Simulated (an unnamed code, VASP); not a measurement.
**ZnO: VASP beside the unnamed code**

The input INCAR:

```
PREC     = Accurate       # precision mode
ENCUT    = 520            # plane-wave cutoff, eV
EDIFF    = 1E-6           # SCF threshold, eV
ISMEAR   = 0              # smearing method
SIGMA    = 0.05           # smearing width, eV
LREAL    = F              # projectors in reciprocal space
LASPH    = T              # aspherical terms in the spheres
NELM     = 120            # most SCF steps
ALGO     = Normal         # electronic algorithm
ISIF     = 2              # what is computed and relaxed
LWAVE    = F              # write WAVECAR
LCHARG   = F              # write CHGCAR
LDIPOL   = T            
IDIPOL   = 3            
DIPOL    = 0.5 0.5 0.377
GGA      = PE             # functional
IVDW     = 12             # dispersion correction
NBANDS   = 26             # bands
GGA_COMPAT= F            
NELMDL   = -8
```

KPOINTS

```
regular mesh
0
Gamma
  9 9 1
```

Contents of POSCAR:

```
ZnO
1.0
    3.2718507653      0.0000000000      0.0000000000
   -1.6359253827      2.8335058801      0.0000000000
    0.0000000000      0.0000000000     17.5000000000
Zn O
2 2
Direct
    0.3333333333      0.6666666667      0.2571428571
    0.6666666667      1.3333333333      0.4971428571
    0.6666666667      0.3333333333      0.2571428571
    0.3333333333      1.6666666667      0.4971428571
```

Input for the unnamed code:

```yaml
crystal:
  lattice:
    - [3.2718507653, 0.0, 0.0]
    - [-1.6359253827, 2.8335058801, 0.0]
    - [0.0, 0.0, 17.5]
  atoms:
    - { symbol: Zn, position: [0.3333333333, 0.6666666667, 0.2571428571] }
    - { symbol: O, position: [0.6666666667, 0.3333333333, 0.2571428571] }
    - { symbol: Zn, position: [0.6666666667, 1.3333333333, 0.4971428571] }
    - { symbol: O, position: [0.3333333333, 1.6666666667, 0.4971428571] }
basis:
  ecutwfc: 420
kpoints:
  mp_grid: { grid: [9, 9, 1] }
hamiltonian:
  xc: pbe
  pseudopotentials: { kind: paw, paw: { folder: soft_1 } }
  dispersion: d3bj
scf:
  occupations: { method: gaussian, width: 0.05 }
output:
  forces: true
  eigenvalues: true
efield:
  axis: 3
  dipole_correction: true
  ramp_width: 0.04
```

Alike in both runs: task single point; functional PBE; dispersion D3(BJ); k mesh 9 × 9 × 1; occupations gaussian, width 0.05 eV; no spin polarisation.

|  | VASP | unnamed code |
| --- | --- | --- |
| version | VASP 6.6.1 | unnamed code |
| potentials or method | VASP PAW PBE potentials, release 64 (Zn, O), cutoff 520 eV | scalar-relativistic, plane waves, PAW |
| valence electrons in the cell | 36 | 36 |

```tsv
	VASP	unnamed code	unnamed code less VASP
gap on the k mesh at the Fermi level (eV)	1.36	1.35	-0.009
least direct gap on the mesh (eV)	1.36	1.35	-0.009
rms of the force components (eV/Å)	0.034	0.034	-0.0002
```

Cost of the runs:

|  | VASP | unnamed code |
| --- | --- | --- |
| wall time | not given | 2.8 s |
| run on | 1 core | 1 thread |
| processor | Intel Xeon 8259CL | Intel Xeon 6975P-C (Granite Rapids) |
| launch command | `mpirun -np 1 vasp_std > vasp.out` | `dft run input.yaml --threads 1 --pin off --max-ram 3072MiB --backend cpu --events-out ev --progress --plain --runs-dir out` |

Each run was timed once on a host shared with other jobs, which can slow it. A run may also have computed things that aren't shown. The unnamed code was a development build.
